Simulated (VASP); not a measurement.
## Hf: single point with PBE

The system is Hf.

```
Hf
1.0
     4.99339    0.00000    0.00000
    -2.49669    4.32440    0.00000
     0.00000    0.00000    4.89586
Hf
4
Direct
  0.00000 0.00000 0.25000
  0.00000 0.00000 0.75000
  0.33333 0.66667 0.75000
  0.66667 0.33333 0.25000
```

```json
{"Program": "VASP 6.6.1", "Task": "single point", "Functional": "PBE", "Potentials or basis": "VASP PAW PBE potentials, release 64 (Hf_pv)", "Cutoff": "520 eV", "k mesh": "6 × 6 × 2", "Occupations": "gaussian, width 0.1 eV", "Spin": "no spin polarisation"}
```

- Pressure: -0.3 GPa
- Band gap on the k mesh: zero (bands 20 and 21 overlap by 0.90 eV)

Stress tensor (GPa, compression positive):
```
-0.38  0.00  0.00
 0.00 -0.38  0.00
 0.00  0.00 -0.21
```

Levels at points of the mesh, in eV from the Fermi level:
```
           k point  band 18  band 19  band 20  band 21  band 22  band 23
(0.00, 0.00, 0.00)    -0.45    -0.45     0.08     0.08     0.56     0.56
(0.50, 0.00, 0.00)    -1.39    -0.55    -0.12     0.03     0.40     0.41
(0.00, 0.00, 0.50)    -1.10     0.66     0.66     0.66     0.66     1.34
(0.50, 0.00, 0.50)    -1.06    -0.93    -0.93    -0.04    -0.04     1.36
```

It took 22 s on 1 thread of Intel(R) Xeon(R) 6975P-C (Granite Rapids), on a shared host, peak memory 0.23 GiB.

Caveat: the k points lie up to 0.64 Å⁻¹ apart, too coarse for converged energies and pressures of a metal; spin-orbit coupling is left out, which moves the levels of the heavy elements.
